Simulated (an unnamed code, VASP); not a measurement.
# MgS in VASP and in the unnamed code

```
CELL_PARAMETERS angstrom
0.00000 2.82572 2.82572
2.82572 0.00000 2.82572
2.82572 2.82572 0.00000
ATOMIC_POSITIONS crystal
Mg 0.00000 0.00000 0.00000
S 0.25000 0.25000 0.25000
```

Alike in both runs: task single point; functional PBEsol; k mesh 6 × 6 × 6; no spin polarisation.

```csv
,VASP,unnamed code
version,VASP 6.6.1,unnamed code
potentials or method,"VASP PAW PBE potentials, release 64 (Mg, S)","scalar-relativistic, plane waves, PAW"
plane-wave cutoff (eV),600,600
occupations,"gaussian, width 0.01 eV",fixed
valence electrons in the cell,8,16
```

|  | VASP | unnamed code | unnamed code less VASP |
| --- | --- | --- | --- |
| gap on the k mesh at the Fermi level (eV) | 3.32 | 3.32 | -0.002 |
| least direct gap on the mesh (eV) | 3.32 | 3.32 | -0.002 |

VASP's potentials were made for PBE, not for PBEsol, and the unnamed code warns of the same on its side. VASP's potentials hold 8 valence electrons a cell and the unnamed code's 16, so a difference there can come from the potentials and not from the codes.

How long it took:

- unnamed code: 1 s of wall time on 4 threads of an AMD EPYC 7R43 (Zen 3), started by `dft run input.yaml --threads 4 --pin off --max-ram 10240MiB --backend cpu --events-out ev --progress --plain --runs-dir out`.

Each run was timed once on a host shared with other jobs, which can slow it. A time includes anything else that the run computed. The unnamed code was a development build. These times show the scale of the cost.
